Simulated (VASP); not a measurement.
# MnS (Fm-3m) in VASP: a series of runs

The runs below take MnS through single point, with PBE.

Everything below comes from runs of VASP 6.6.1. Logs are shortened: lines on timing, memory, paths and dates and some standing lists are left out, and cuts for length are marked.

### Step 1. The cell of the first run

Symmetry: Fm-3m, No. 225, cubic system. The conventional cell has a = 5.209 Å, b = 5.209 Å, c = 5.209 Å, α = 90.00°, β = 90.00°, γ = 90.00°. Within 3.4 Å of Mn (site symmetry m-3m) lie 6 S at 2.60 Å. Within 3.4 Å of S (site symmetry m-3m) lie 6 Mn at 2.60 Å.

### Step 2. Single point, PBE

INCAR

```
PREC = Accurate ; ENCUT = 520
EDIFF = 1E-6 ; ISMEAR = -1
SIGMA = 0.02 ; LREAL = False
LASPH = True ; NELM = 80
ALGO = Normal ; ISIF = 2
LWAVE = False ; LCHARG = False
GGA = PE ; NBANDS = 16
```

KPOINTS

```
Automatic mesh
0
Gamma
  14 14 14
```

POSCAR

```
MnS
1.0
    0.0000000000      2.6045000000      2.6045000000
    2.6045000000      0.0000000000      2.6045000000
    2.6045000000      2.6045000000      0.0000000000
Mn S
1 1
Direct
    0.0000000000      0.0000000000      0.0000000000
    0.5000000000      0.5000000000      0.5000000000
```

Potentials or basis: VASP PAW PBE potentials, release 64 (Mn_pv, S).

Command:

```
$ cat potpaw_PBE.64/Mn_pv/POTCAR potpaw_PBE.64/S/POTCAR > POTCAR
$ mpirun -np 1 vasp_std > vasp.out
```

OUTCAR:

```text
PREC = Accurate
   ENCUT = 520
   EDIFF = 1E-6
   ISMEAR = -1
   LREAL = False
   LASPH = True
   NELM = 80
   ISIF = 2
   GGA = PE

 ion  position               nearest neighbor table
   1  0.000  0.000  0.000-   2 2.60   2 2.60   2 2.60   2 2.60   2 2.60   2 2.60
   2  0.500  0.500  0.500-   1 2.60   1 2.60   1 2.60   1 2.60   1 2.60   1 2.60

  LATTYP: Found a face centered cubic cell.
 ALAT       =     5.2090000000

  Lattice vectors:

 A1 = (   0.0000000000,   2.6045000000,   2.6045000000)
 A2 = (   2.6045000000,   0.0000000000,   2.6045000000)
 A3 = (   2.6045000000,   2.6045000000,   0.0000000000)

Analysis of symmetry for initial positions (statically):
=====================================================================
 Subroutine PRICEL returns:
 Original cell was already a primitive cell.

 Routine SETGRP: Setting up the symmetry group for a
 face centered cubic supercell.

 Subroutine GETGRP returns: Found 48 space group operations
 (whereof 48 operations were pure point group operations)
 out of a pool of 48 trial point group operations.

The static configuration has the point symmetry O_h .

Analysis of symmetry for dynamics (positions and initial velocities):
=====================================================================
 Subroutine PRICEL returns:
 Original cell was already a primitive cell.

 Routine SETGRP: Setting up the symmetry group for a
 face centered cubic supercell.

 Subroutine GETGRP returns: Found 48 space group operations
 (whereof 48 operations were pure point group operations)
 out of a pool of 48 trial point group operations.

The dynamic configuration has the point symmetry O_h .

 Subroutine INISYM returns: Found 48 space group operations
 (whereof 48 operations are pure point group operations),
 and found     1 'primitive' translations

----------------------------------------------------------------------------------------

                                     Primitive cell

  volume of cell :      35.3348

  direct lattice vectors                    reciprocal lattice vectors
     0.000000000  2.604500000  2.604500000    -0.191975427  0.191975427  0.191975427
     2.604500000  0.000000000  2.604500000     0.191975427 -0.191975427  0.191975427
     2.604500000  2.604500000  0.000000000     0.191975427  0.191975427 -0.191975427

  length of vectors
     3.683319223  3.683319223  3.683319223     0.332511194  0.332511194  0.332511194

  position of ions in fractional coordinates (direct lattice)
     0.000000000  0.000000000  0.000000000
     0.500000000  0.500000000  0.500000000

  ion indices of the primitive-cell ions
   primitive index   ion index
                 1           1
                 2           2

----------------------------------------------------------------------------------------

 KPOINTS: Automatic mesh

Automatic generation of k-mesh.
 Grid dimensions read from file:
 generate k-points for:   14   14   14

 Generating k-lattice:

  Cartesian coordinates                     Fractional coordinates (reciprocal lattice)
    -0.013712531  0.013712531  0.013712531     0.071428571  0.000000000  0.000000000
     0.013712531 -0.013712531  0.013712531     0.000000000  0.071428571  0.000000000
     0.013712531  0.013712531 -0.013712531     0.000000000  0.000000000  0.071428571

  Length of vectors
     0.023750800  0.023750800  0.023750800

  Shift w.r.t. Gamma in fractional coordinates (k-lattice)
     0.000000000  0.000000000  0.000000000

 Subroutine IBZKPT returns following result:
 ===========================================

 Found    104 irreducible k-points:

 Following reciprocal coordinates:
            Coordinates               Weight
  0.000000  0.000000  0.000000      1.000000
  0.071429  0.000000  0.000000      8.000000
  0.142857  0.000000  0.000000      8.000000
  0.214286  0.000000  0.000000      8.000000
  0.285714  0.000000  0.000000      8.000000
  0.357143  0.000000  0.000000      8.000000
[... 16 lines left out ...]
  0.214286  0.142857  0.000000     24.000000
  0.285714  0.142857  0.000000     24.000000
 [... further k-points ...]
   k-points           NKPTS =    104   k-points in BZ     NKDIM =    104   number of bands    NBANDS=     16
   number of dos      NEDOS =    301   number of ions     NIONS =      2
   total plane-waves  NPLWV =  21952
   dimension x,y,z NGX =    28 NGY =   28 NGZ =   28
   dimension x,y,z NGXF=    56 NGYF=   56 NGZF=   56
   ions per type =               1   1
   NGX,Y,Z   is equivalent  to a cutoff of  12.64, 12.64, 12.64 a.u.
   NGXF,Y,Z  is equivalent  to a cutoff of  25.28, 25.28, 25.28 a.u.
 SYSTEM =  unknown system
   PREC   = accura    normal or accurate (medium, high low for compatibility)
   ISTART =      0    job   : 0-new  1-cont  2-samecut
   ICHARG =      2    charge: 1-file 2-atom 10-const
   ISPIN  =      1    spin polarized calculation?
   LNONCOLLINEAR =      F non collinear calculations
   LSORBIT =      F    spin-orbit coupling
   LASPH  =      T    aspherical Exc in radial PAW
   ENCUT  =  520.0 eV  38.22 Ry    6.18 a.u.   6.85  6.85  6.85*2*pi/ulx,y,z
   NELM   =     80;   NELMIN=  2; NELMDL= -5     # of ELM steps
   EDIFF  = 0.1E-05   stopping-criterion for ELM
   LREAL  =      F    real-space projection
   EDIFFG = 0.1E-04   stopping-criterion for IOM
   NSW    =      0    number of steps for IOM
   IBRION =     -1    ionic relax: 0-MD 1-quasi-New 2-CG
   NFREE  =      0    steps in history (QN), initial steepest desc. (CG)
   ISIF   =      2    stress and relaxation
   ISYM   =      2    0-nonsym 1-usesym 2-fastsym
   POTIM  = 0.5000    time-step for ionic-motion
   TEBEG  =    0.0;   TEEND  =   0.0 temperature during run
   PSTRESS=    0.0 pullay stress
   NELECT =      19.0000    total number of electrons
   NUPDOWN=      -1.0000    fix difference up-down
   EMIN   =  10.00;   EMAX   =-10.00  energy-range for DOS
   EFERMI =   0.00;   METHOD = LEGACY
   ISMEAR =    -1;   SIGMA  =   0.02  broadening in eV -4-tet -1-fermi 0-gaus
   EFERMI_NEDOS =   21; number of points for ismear=-14 and -15
   IALGO  =     38    algorithm
   IMIX   =      4    mixing-type and parameters
     AMIX     =   0.40;   BMIX     =  1.00
     AMIX_MAG =   1.60;   BMIX_MAG =  1.00
  volume/ion in A,a.u.               =      17.67       119.23
  Fermi-wavevector in a.u.,A,eV,Ry     =   1.331246  2.515690 24.112464  1.772216
  Thomas-Fermi vector in A             =   2.460272
   LORBIT       =      0    0 simple, 1 ext, 2 COOP (PROOUT), +10 PAW based schemes
   GGA     = PE    functional components
   LHFCALC =     F    Hartree Fock is set to
   AEXX    =    0.0000 exact exchange contribution
   IVDW    =     0    specifies the selected vdW correction
   LEPSILON=     F    determine dielectric tensor
   LRPA    =     F    only Hartree local field effects (RPA)
 non-spin polarized calculation
  energy-cutoff  :      520.00
  volume of cell :       35.33
 maximum number of plane-waves:       967
   NGX = 13   NGY = 13   NGZ = 13

 number of electron      18.9999987 magnetization

 Free energy of the ion-electron system (eV)
  ---------------------------------------------------
  ext. energy  EPLUGINS =         0.00000000
  ---------------------------------------------------
  free energy    TOTEN  =       -11.89199431 eV

  energy without entropy =      -11.87324355  energy(sigma->0) =      -11.88261893

 E-fermi :   6.0557     XC(G=0): -10.7288

 val. band max:        6.0535789574   @ k =  -0.3571   0.2143   0.0714
 cond. band min:       6.0558821943   @ k =  -0.4286   0.4286   0.0714
 fundamental gap:      0.0023032369
 Fermi energy:         6.0557143071

 k-point     1 :       0.0000    0.0000    0.0000
  band No.  band energies     occupation
      1     -41.7483      2.00000
      2     -41.7483      2.00000
      3     -41.7483      2.00000
      4      -8.2380      2.00000
      5       4.3928      2.00000
      6       4.3928      2.00000
[... 8 lines left out ...]
     15      15.5540      0.00000
     16      15.5540      0.00000

 k-point     2 :       0.0714    0.0000    0.0000
  band No.  band energies     occupation
      1     -41.7488      2.00000
      2     -41.7484      2.00000
      3     -41.7484      2.00000
      4      -8.1896      2.00000
      5       3.9307      2.00000
      6       4.1106      2.00000
[... 8 lines left out ...]
     15      15.5384      0.00000
     16      15.5384      0.00000

 k-point     3 :       0.1429    0.0000    0.0000
  band No.  band energies     occupation
      1     -41.7501      2.00000
      2     -41.7485      2.00000
      3     -41.7485      2.00000
      4      -8.0493      2.00000
      5       3.0411      2.00000
      6       3.6581      2.00000
[... 8 lines left out ...]
     15      15.3137      0.00000
     16      15.3137      0.00000

 k-point     4 :       0.2143    0.0000    0.0000
  band No.  band energies     occupation
      1     -41.7519      2.00000
      2     -41.7488      2.00000
      3     -41.7488      2.00000
      4      -7.8319      2.00000
      5       2.0706      2.00000
      6       3.2388      2.00000
[... 8 lines left out ...]
     15      14.6237      0.00000
     16      14.6237      0.00000

 k-point     5 :       0.2857    0.0000    0.0000
  band No.  band energies     occupation
      1     -41.7540      2.00000
      2     -41.7491      2.00000
      3     -41.7491      2.00000
      4      -7.5657      2.00000
      5       1.1613      2.00000
      6       2.8935      2.00000
[... 8 lines left out ...]
     15      13.7805      0.00000
     16      13.9702      0.00000

 k-point     6 :       0.3571    0.0000    0.0000
  band No.  band energies     occupation
      1     -41.7559      2.00000
      2     -41.7494      2.00000
      3     -41.7494      2.00000
      4      -7.2968      2.00000
      5       0.4099      2.00000
      6       2.6383      2.00000
[... 8 lines left out ...]
     15      13.0412      0.00000
     16      14.6489      0.00000

 k-point     7 :       0.4286    0.0000    0.0000
  band No.  band energies     occupation
      1     -41.7572      2.00000
      2     -41.7496      2.00000
      3     -41.7496      2.00000
      4      -7.0893      2.00000
      5      -0.0949      2.00000
      6       2.4821      2.00000
[... 8 lines left out ...]
     15      12.5276      0.00000
     16      15.2751      0.00000

 k-point     8 :       0.5000    0.0000    0.0000
  band No.  band energies     occupation
      1     -41.7577      2.00000
      2     -41.7496      2.00000
      3     -41.7496      2.00000
      4      -7.0100      2.00000
      5      -0.2745      2.00000
      6       2.4296      2.00000
[... 8 lines left out ...]
     15      12.3401      0.00000
     16      15.5124      0.00000

 k-point     9 :       0.0714    0.0714    0.0000
  band No.  band energies     occupation
      1     -41.7487      2.00000
      2     -41.7485      2.00000
      3     -41.7485      2.00000
      4      -8.1738      2.00000
      5       3.6770      2.00000
      6       4.1645      2.00000
[... 8 lines left out ...]
     15      15.4699      0.00000
     16      15.4699      0.00000
[... 172 lines left out ...]
 k-point    19 :      -0.2143    0.0714    0.0000
  band No.  band energies     occupation
      1     -41.7527      2.00000
      2     -41.7494      2.00000
      3     -41.7488      2.00000
      4      -7.7130      2.00000
      5       1.7021      2.00000
      6       3.0186      2.00000
[... 8 lines left out ...]
     15      14.1221      0.00000
     16      14.2240      0.00000

 k-point    20 :      -0.1429    0.0714    0.0000
  band No.  band energies     occupation
      1     -41.7508      2.00000
      2     -41.7490      2.00000
      3     -41.7485      2.00000
      4      -7.9457      2.00000
      5       2.5688      2.00000
      6       3.3713      2.00000
[... 8 lines left out ...]
     15      14.7523      0.00000
     16      15.2204      0.00000

 k-point    21 :      -0.0714    0.0714    0.0000
  band No.  band energies     occupation
      1     -41.7494      2.00000
      2     -41.7487      2.00000
      3     -41.7484      2.00000
      4      -8.1109      2.00000
      5       3.3684      2.00000
      6       3.7636      2.00000
[... 8 lines left out ...]
     15      15.2377      0.00000
     16      15.6476      0.00000

 k-point    22 :       0.1429    0.1429    0.0000
  band No.  band energies     occupation
      1     -41.7499      2.00000
      2     -41.7490      2.00000
      3     -41.7490      2.00000
      4      -7.9917      2.00000
      5       2.6712      2.00000
      6       3.7929      2.00000
[... 8 lines left out ...]
     15      14.7060      0.00000
     16      15.3816      0.00000

 k-point    23 :       0.2143    0.1429    0.0000
  band No.  band energies     occupation
      1     -41.7512      2.00000
      2     -41.7493      2.00000
      3     -41.7492      2.00000
      4      -7.8369      2.00000
      5       2.1378      2.00000
      6       3.4390      2.00000
[... 8 lines left out ...]
     15      13.9189      0.00000
     16      15.2948      0.00000

 k-point    24 :       0.2857    0.1429    0.0000
  band No.  band energies     occupation
      1     -41.7529      2.00000
      2     -41.7496      2.00000
      3     -41.7495      2.00000
      4      -7.6194      2.00000
      5       1.5267      2.00000
      6       2.9645      2.00000
[... 8 lines left out ...]
     15      13.7175      0.00000
     16      14.9594      0.00000

 [... further k-points ...]

------------------------ aborting loop because EDIFF is reached ----------------------------------------

  FORCE on cell =-STRESS in cart. coord.  units (eV):
  Direction    XX          YY          ZZ          XY          YZ          ZX
  --------------------------------------------------------------------------------------
  -------------------------------------------------------------------------------------
  Total       -5.1393294     -5.1393294     -5.1393294     -0.0000000      0.0000000     -0.0000000
  in kB     -233.0311393   -233.0311393   -233.0311393     -0.0000000      0.0000000     -0.0000000
  external PRESSURE =    -233.0311393 kB  Pullay stress =       0.0000000 kB

 VOLUME and BASIS-vectors are now :
 -----------------------------------------------------------------------------
  energy-cutoff  :      520.00
  volume of cell :       35.33
      direct lattice vectors                 reciprocal lattice vectors
     0.000000000  2.604500000  2.604500000    -0.191975427  0.191975427  0.191975427
     2.604500000  0.000000000  2.604500000     0.191975427 -0.191975427  0.191975427
     2.604500000  2.604500000  0.000000000     0.191975427  0.191975427 -0.191975427

 POSITION                                       TOTAL-FORCE (eV/Angst)
 -----------------------------------------------------------------------------------
      0.00000      0.00000      0.00000         0.000000     -0.000000      0.000000
      2.60450      2.60450      2.60450         0.000000      0.000000      0.000000
 -----------------------------------------------------------------------------------
    total drift:                               -0.000000      0.000000      0.000000

  FREE ENERGIE OF THE ION-ELECTRON SYSTEM (eV)
  ---------------------------------------------------
  free  energy   TOTEN  =       -11.8919943070 eV

  energy  without entropy=      -11.8732435495  energy(sigma->0) =      -11.88261893
```

Wall time 62 s (1 thread of AMD EPYC 7R13 (Zen 3), shared host); peak memory 0.16 GiB.

What came out:

* Free energy: -11.8920 eV
* Pressure: -23.3 GPa

Caveat: the run has no spin polarisation; semilocal functionals often make such compounds metallic where correlation or magnetic order opens a gap, which also shifts bond lengths. With open d or f shells a metallic result of PBE can be an artefact of self-interaction; +U or a hybrid may open a gap.

### Step 3. Single point, PBE, collinear spin, ferromagnetic start

INCAR

```
PREC = Accurate
ENCUT = 520
EDIFF = 1E-7
ISMEAR = -1
SIGMA = 0.02
LREAL = F
LASPH = T
NELM = 150
ALGO = Normal
ISIF = 2
LWAVE = F
LCHARG = F
ISPIN = 2
MAGMOM = 4 0
LORBIT = 11
LMAXMIX = 4
GGA = PE
NBANDS = 20
```

KPOINTS

```
regular mesh
0
Gamma
  14 14 14
```

POSCAR is that of step 2.

Potentials or basis: VASP PAW PBE potentials, release 64 (Mn_pv, S).

Command:

```
$ cat potpaw_PBE.64/Mn_pv/POTCAR potpaw_PBE.64/S/POTCAR > POTCAR
$ mpirun -np 1 vasp_std > vasp.out
```

Wall time 4 min (1 thread of AMD EPYC 7R13 (Zen 3), shared host); peak memory 0.21 GiB.

It converged, with:

```
Free energy                                           : -14.0638 eV
Pressure                                              : -3.1 GPa
Net moment                                            : 4.70 μB per cell
Site moments                                          : Mn +4.25; S +0.10 μB
Valence electrons inside the program's atomic spheres : Mn 11.31; S 3.73
```

Levels at points of the mesh, in eV from the Fermi level:
Spin up:
| k point | band 10 | band 11 | band 12 | band 13 | band 14 | band 15 |
| --- | --- | --- | --- | --- | --- | --- |
| (0.00, 0.00, 0.00) | -1.92 | -1.92 | -1.92 | 1.67 | 8.55 | 8.55 |
| (0.50, 0.00, 0.00) | -2.53 | 0.35 | 0.35 | 2.78 | 5.34 | 5.34 |
| (0.50, 0.50, 0.00) | -2.77 | -2.77 | -2.29 | 0.81 | 5.43 | 10.10 |
Spin down:
```csv
k point,band 5,band 6,band 7,band 8,band 9,band 10
"(0.00, 0.00, 0.00)",-1.71,-1.71,-1.71,0.26,0.26,0.26
"(0.50, 0.00, 0.00)",-6.41,-3.40,-3.40,1.22,1.22,1.41
"(0.50, 0.50, 0.00)",-5.60,-3.22,-3.22,-0.84,0.74,1.47
```

Caveat: a cell with one magnetic atom can't hold antiferromagnetic order, which such compounds often take; semilocal functionals often make such compounds metallic where correlation or magnetic order opens a gap, which also shifts bond lengths. With open d or f shells a metallic result of PBE can be an artefact of self-interaction; +U or a hybrid may open a gap.
